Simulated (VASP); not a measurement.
A run of VASP 6.6.1:

INCAR

```
SYSTEM = RbCl
PREC = Accurate
ENCUT = 500
EDIFF = 1E-6
ISMEAR = 0
SIGMA = 0.02
LREAL = .FALSE.
LASPH = .TRUE.
NELM = 120
ALGO = Normal
ISIF = 2
LWAVE = .FALSE.
LCHARG = .FALSE.
NBANDS = 15
GGA_COMPAT = .FALSE.
```

KPOINTS

```
Automatic mesh
0
G
  6 6 6
  0 0 0
```

POSCAR

```
RbCl
1.0
    0.0000000000      3.1885412233      3.1885412233
    3.1885412233      0.0000000000      3.1885412233
    3.1885412233      3.1885412233      0.0000000000
Rb Cl
1 1
Direct
    0.0000000000      0.0000000000      0.0000000000
    0.5000000000      0.5000000000      0.5000000000
```

Potentials or basis: VASP PAW LDA potentials, release 64 (Rb_sv, Cl).

Launch:

```sh
$ cat potpaw_LDA.64/Rb_sv/POTCAR potpaw_LDA.64/Cl/POTCAR > POTCAR
$ mpirun -np 1 vasp_std > vasp.out
```

Hardware: 1 thread of Intel Xeon 8259CL (shared host).

Task: Estimate the wall time of this run.

Result: Wall time 35 s on 1 thread of Intel Xeon 8259CL, on a shared host, peak memory 0.14 GiB. Counts: scf iterations 12, k points 16.
